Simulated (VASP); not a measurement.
# TiSi2 (Cmcm) in VASP: relaxation of cell and atoms with PBE

Aim: the relaxation of cell and atoms of TiSi2 with PBE.

Everything below comes from runs of VASP 6.6.1. Logs are shortened: lines on timing, memory, paths and dates and some standing lists are left out, and cuts for length are marked.

## (1) The cell of the first run

It takes space group Cmcm (No. 63, orthorhombic). Conventional cell: a = 3.530 Å, b = 13.519 Å, c = 3.565 Å, α = 90.00°, β = 90.00°, γ = 90.00°. Within 3.6 Å of Ti (site symmetry m2m) lie 10 Si at 2.58 to 2.81 Å and 6 Ti at 3.31 to 3.57 Å. Within 3.2 Å of Si (site symmetry m2m) lie 6 Si at 2.38 to 3.15 Å and 6 Ti at 2.58 to 2.81 Å. Within 3.3 Å of Si (site symmetry m2m) lie 8 Si at 2.51 to 3.15 Å and 4 Ti at 2.66 to 2.67 Å.

## (2) Relaxation of cell and atoms, PBE

Input file INCAR:

```
ALGO = Normal
EDIFF = 1E-7
EDIFFG = -0.01
ENCUT = 500
GGA = PE
GGA_COMPAT = F
IBRION = 2
ISIF = 3
ISMEAR = 0
LASPH = T
LCHARG = F
LREAL = F
LWAVE = F
NELM = 120
NELMIN = 4
NSW = 100
PREC = Accurate
SIGMA = 0.1
```

Input file KPOINTS:

```
k-points
0
Gamma
  12 12 10
```

Input file POSCAR:

```
TiSi2
1.0
    1.7651050100     -6.7592816400      0.0000000000
    1.7651050100      6.7592816400      0.0000000000
    0.0000000000      0.0000000000      3.5651738600
Ti Si
2 4
Direct
    0.8968819400      0.1031180800      0.7500000000
    0.1031180800      0.8968819400      0.2500000000
    0.5582514400      0.4417485600      0.7500000000
    0.4417485600      0.5582514400      0.2500000000
    0.2496851800      0.7503148300      0.7500000000
    0.7503148300      0.2496851800      0.2500000000
```

Potentials or basis: VASP PAW PBE potentials, release 64 (Ti_sv, Si).

Command:

```console
> cat potpaw_PBE.64/Ti_sv/POTCAR potpaw_PBE.64/Si/POTCAR > POTCAR
> mpirun -np 1 vasp_std > vasp.out
```

OUTCAR:

```text
EDIFF = 1E-7
   EDIFFG = -0.01
   ENCUT = 500
   GGA = PE
   IBRION = 2
   ISIF = 3
   ISMEAR = 0
   LASPH = T
   LREAL = F
   NELM = 120
   NELMIN = 4
   NSW = 100
   PREC = Accurate

 ion  position               nearest neighbor table
   1  0.897  0.103  0.750-   4 2.58   4 2.58   4 2.58   4 2.58   5 2.66   5 2.66   6 2.67   6 2.67
                             3 2.81   3 2.81
   2  0.103  0.897  0.250-   3 2.58   3 2.58   3 2.58   3 2.58   6 2.66   6 2.66   5 2.67   5 2.67
                             4 2.81   4 2.81
   3  0.558  0.442  0.750-   4 2.38   4 2.38   2 2.58   2 2.58   2 2.58   2 2.58   1 2.81   1 2.81
                             5 3.13   5 3.13
   4  0.442  0.558  0.250-   3 2.38   3 2.38   1 2.58   1 2.58   1 2.58   1 2.58   2 2.81   2 2.81
                             6 3.13   6 3.13
   5  0.250  0.750  0.750-   6 2.51   6 2.51   6 2.51   6 2.51   1 2.66   1 2.66   2 2.67   2 2.67
                             3 3.13   3 3.13
   6  0.750  0.250  0.250-   5 2.51   5 2.51   5 2.51   5 2.51   2 2.66   2 2.66   1 2.67   1 2.67
                             4 3.13   4 3.13

  LATTYP: Found a base centered orthorhombic cell.
 ALAT       =     3.5302100200
 B/A-ratio  =     3.8293934931
 C/A-ratio  =     1.0099041813

  Lattice vectors:

 A1 = (   1.7651050100,  -6.7592816400,   0.0000000000)
 A2 = (   1.7651050100,   6.7592816400,   0.0000000000)
 A3 = (   0.0000000000,   0.0000000000,   3.5651738600)

Analysis of symmetry for initial positions (statically):
=====================================================================
 Subroutine PRICEL returns:
 Original cell was already a primitive cell.

 Routine SETGRP: Setting up the symmetry group for a
 base centered orthorhombic supercell.

 Subroutine GETGRP returns: Found  8 space group operations
 (whereof  4 operations were pure point group operations)
 out of a pool of  8 trial point group operations.

The static configuration has the point symmetry C_2h.
 The point group associated with its full space group is D_2h.

Analysis of symmetry for dynamics (positions and initial velocities):
=====================================================================
 Subroutine PRICEL returns:
 Original cell was already a primitive cell.

 Routine SETGRP: Setting up the symmetry group for a
 base centered orthorhombic supercell.

 Subroutine GETGRP returns: Found  8 space group operations
 (whereof  4 operations were pure point group operations)
 out of a pool of  8 trial point group operations.

The dynamic configuration has the point symmetry C_2h.
 The point group associated with its full space group is D_2h.

 Subroutine INISYM returns: Found  8 space group operations
 (whereof  4 operations are pure point group operations),
 and found     1 'primitive' translations

----------------------------------------------------------------------------------------

                                     Primitive cell

  volume of cell :      85.0711

  direct lattice vectors                    reciprocal lattice vectors
     1.765105010 -6.759281640  0.000000000     0.283269266 -0.073972358  0.000000000
     1.765105010  6.759281640  0.000000000     0.283269266  0.073972358  0.000000000
     0.000000000  0.000000000  3.565173860     0.000000000  0.000000000  0.280491230

  length of vectors
     6.985949040  6.985949040  3.565173860     0.292768486  0.292768486  0.280491230

  position of ions in fractional coordinates (direct lattice)
     0.896881940  0.103118080  0.750000000
     0.103118080  0.896881940  0.250000000
     0.558251440  0.441748560  0.750000000
     0.441748560  0.558251440  0.250000000
     0.249685180  0.750314830  0.750000000
     0.750314830  0.249685180  0.250000000

  ion indices of the primitive-cell ions
   primitive index   ion index
                 1           1
                 2           2
                 3           3
                 4           4
                 5           5
                 6           6

----------------------------------------------------------------------------------------

 KPOINTS: k-points

Automatic generation of k-mesh.
 Grid dimensions read from file:
 generate k-points for:   12   12   10

 Generating k-lattice:

  Cartesian coordinates                     Fractional coordinates (reciprocal lattice)
     0.023605772 -0.006164363  0.000000000     0.083333333  0.000000000  0.000000000
     0.023605772  0.006164363  0.000000000     0.000000000  0.083333333  0.000000000
     0.000000000  0.000000000  0.028049123     0.000000000  0.000000000  0.100000000

  Length of vectors
     0.024397374  0.024397374  0.028049123

  Shift w.r.t. Gamma in fractional coordinates (k-lattice)
     0.000000000  0.000000000  0.000000000

 Subroutine IBZKPT returns following result:
 ===========================================

 Found    258 irreducible k-points:

 Following reciprocal coordinates:
            Coordinates               Weight
  0.000000  0.000000  0.000000      1.000000
  0.083333  0.000000  0.000000      4.000000
  0.166667 -0.000000  0.000000      4.000000
  0.250000  0.000000  0.000000      4.000000
  0.333333 -0.000000  0.000000      4.000000
  0.416667 -0.000000  0.000000      4.000000
[... 16 lines left out ...]
  0.500000  0.166667  0.000000      4.000000
 -0.416667  0.166667  0.000000      4.000000
 [... further k-points ...]
   k-points           NKPTS =    258   k-points in BZ     NKDIM =    258   number of bands    NBANDS=     24
   number of dos      NEDOS =    301   number of ions     NIONS =      6
   total plane-waves  NPLWV =  81648
   dimension x,y,z NGX =    54 NGY =   54 NGZ =   28
   dimension x,y,z NGXF=   108 NGYF=  108 NGZF=   56
   ions per type =               2   4
   NGX,Y,Z   is equivalent  to a cutoff of  12.85, 12.85, 13.06 a.u.
   NGXF,Y,Z  is equivalent  to a cutoff of  25.70, 25.70, 26.11 a.u.
 SYSTEM =  unknown system
   PREC   = accura    normal or accurate (medium, high low for compatibility)
   ISTART =      0    job   : 0-new  1-cont  2-samecut
   ICHARG =      2    charge: 1-file 2-atom 10-const
   ISPIN  =      1    spin polarized calculation?
   LNONCOLLINEAR =      F non collinear calculations
   LSORBIT =      F    spin-orbit coupling
   LASPH  =      T    aspherical Exc in radial PAW
   ENCUT  =  500.0 eV  36.75 Ry    6.06 a.u.  12.74 12.74  6.50*2*pi/ulx,y,z
   NELM   =    120;   NELMIN=  4; NELMDL= -5     # of ELM steps
   EDIFF  = 0.1E-06   stopping-criterion for ELM
   LREAL  =      F    real-space projection
   EDIFFG = -.1E-01   stopping-criterion for IOM
   NSW    =    100    number of steps for IOM
   IBRION =      2    ionic relax: 0-MD 1-quasi-New 2-CG
   NFREE  =      1    steps in history (QN), initial steepest desc. (CG)
   ISIF   =      3    stress and relaxation
   ISYM   =      2    0-nonsym 1-usesym 2-fastsym
   POTIM  = 0.5000    time-step for ionic-motion
   TEBEG  =    0.0;   TEEND  =   0.0 temperature during run
   PSTRESS=    0.0 pullay stress
   NELECT =      40.0000    total number of electrons
   NUPDOWN=      -1.0000    fix difference up-down
   EMIN   =  10.00;   EMAX   =-10.00  energy-range for DOS
   EFERMI =   0.00;   METHOD = LEGACY
   ISMEAR =     0;   SIGMA  =   0.10  broadening in eV -4-tet -1-fermi 0-gaus
   EFERMI_NEDOS =   21; number of points for ismear=-14 and -15
   IALGO  =     38    algorithm
   IMIX   =      4    mixing-type and parameters
     AMIX     =   0.40;   BMIX     =  1.00
     AMIX_MAG =   1.60;   BMIX_MAG =  1.00
  volume/ion in A,a.u.               =      14.18        95.68
  Fermi-wavevector in a.u.,A,eV,Ry     =   1.273017  2.405653 22.049227  1.620572
  Thomas-Fermi vector in A             =   2.405864
   LORBIT       =      0    0 simple, 1 ext, 2 COOP (PROOUT), +10 PAW based schemes
   GGA     = PE    functional components
   LHFCALC =     F    Hartree Fock is set to
   AEXX    =    0.0000 exact exchange contribution
   IVDW    =     0    specifies the selected vdW correction
   LEPSILON=     F    determine dielectric tensor
   LRPA    =     F    only Hartree local field effects (RPA)
 conjugate gradient relaxation of ions
 non-spin polarized calculation
 Gauss-broadening in eV      SIGMA  =   0.10
  energy-cutoff  :      500.00
  volume of cell :       85.07
 maximum number of plane-waves:      2188
 NGX is ok and might be reduce to    54

--------------------------------------- Ionic step        1  -------------------------------------------

 number of electron      40.0000005 magnetization

 Free energy of the ion-electron system (eV)
  ---------------------------------------------------
  ext. energy  EPLUGINS =         0.00000000
  ---------------------------------------------------
  free energy    TOTEN  =       -40.74330544 eV

  energy without entropy =      -40.73502263  energy(sigma->0) =      -40.73916403

------------------------ aborting loop because EDIFF is reached ----------------------------------------

  FORCE on cell =-STRESS in cart. coord.  units (eV):
  Direction    XX          YY          ZZ          XY          YZ          ZX
  --------------------------------------------------------------------------------------
  -------------------------------------------------------------------------------------
  Total        0.9324253      0.8424963      1.0910464      0.0000000      0.0000000      0.0000000
  in kB       17.5607414     15.8670708     20.5481157      0.0000000      0.0000000      0.0000000
  external PRESSURE =      17.9919760 kB  Pullay stress =       0.0000000 kB
[... 145 lines left out ...]
  energy  without entropy=      -40.7424397070  energy(sigma->0) =      -40.74659132

--------------------------------------- Ionic step        5  -------------------------------------------

 number of electron      40.0000005 magnetization

 Free energy of the ion-electron system (eV)
  ---------------------------------------------------
  ext. energy  EPLUGINS =         0.00000000
  ---------------------------------------------------
  free energy    TOTEN  =       -40.75087583 eV

  energy without entropy =      -40.74259263  energy(sigma->0) =      -40.74673423

 E-fermi :  10.4000     XC(G=0): -11.5893

 val. band max:       10.3991733651   @ k =  -0.3333   0.3333   0.1000
 cond. band min:      10.4036249699   @ k =   0.4167   0.1667   0.1000
 fundamental gap:      0.0044516049
 Fermi energy:        10.3999799046

 k-point     1 :       0.0000    0.0000    0.0000
  band No.  band energies     occupation
      1     -46.4495      2.00000
      2     -46.4408      2.00000
      3     -22.7945      2.00000
      4     -22.7584      2.00000
      5     -22.7508      2.00000
      6     -22.7463      2.00000
[... 637 lines left out ...]
     23      11.2825      0.00000
     24      12.0464      0.00000

 [... further k-points ...]

------------------------ aborting loop because EDIFF is reached ----------------------------------------

  FORCE on cell =-STRESS in cart. coord.  units (eV):
  Direction    XX          YY          ZZ          XY          YZ          ZX
  --------------------------------------------------------------------------------------
  -------------------------------------------------------------------------------------
  Total        0.0436762     -0.0599205      0.0158144      0.0000000      0.0000000      0.0000000
  in kB        0.8128786     -1.1152100      0.2943286      0.0000000      0.0000000      0.0000000
  external PRESSURE =      -0.0026676 kB  Pullay stress =       0.0000000 kB
[... 21 lines left out ...]
  FREE ENERGIE OF THE ION-ELECTRON SYSTEM (eV)
  ---------------------------------------------------
  free  energy   TOTEN  =       -40.7508758319 eV

  energy  without entropy=      -40.7425926293  energy(sigma->0) =      -40.74673423

 reached required accuracy - stopping structural energy minimisation
```

Run time: 82 min. Hardware: 1 thread of Oxide Virtual Turin-like, shared host; peak memory 0.57 GiB.

What came out:

```yaml
Free_energy: -40.7509 eV
Relaxed_volume: 14.35 Å³/atom
Relaxed_cell: a = 7.013 Å, b = 7.013 Å, c = 3.578 Å, α = 90.00°, β = 90.00°, γ = 150.71°
Space_group_after_relaxing_to_0.1_Å: Cmcm (No. 63)
Energy_gained_by_relaxing: 1.3 meV/atom
Ionic_steps: 5
Pressure_after_relaxing: 0.0 GPa
Largest_force_after_relaxing: 0.008 eV/Å
Band_gap_on_the_k_mesh: zero (bands 20 and 21 overlap by 1.00 eV)
```

Forces in eV/Å, atoms in the order of the input:
```
Ti   0.000 -0.008  0.000
Ti   0.000  0.008  0.000
Si   0.000 -0.003  0.000
Si   0.000  0.003  0.000
Si   0.000 -0.006  0.000
Si   0.000  0.006  0.000
```

Stress tensor (GPa, compression positive):
```
 0.08  0.00  0.00
 0.00 -0.11  0.00
 0.00  0.00  0.03
```

Step by step:
```
step  energy change (eV)  largest force (eV/Å)  pressure (GPa)  volume (Å³)
   1              0.0000                0.1762            1.80        85.07
   2             -0.0026                0.0459           -1.53        87.05
   3             -0.0069                0.0767           -0.09        86.16
   4             -0.0074                0.0363           -0.04        86.12
   5             -0.0076                0.0079            0.00        86.09
```

Final structure:
```xyz
6
Lattice="1.7730 -6.7851 0.0000 1.7730 6.7851 0.0000 0.0000 0.0000 3.5779" Properties=species:S:1:pos:R:3 pbc="T T T"
Ti    1.7730   -5.3843    2.6835
Ti    1.7730    5.3843    0.8945
Si    1.7730   -0.8019    2.6835
Si    1.7730    0.8019    0.8945
Si    1.7730    3.3966    2.6835
Si    1.7730   -3.3966    0.8945
```
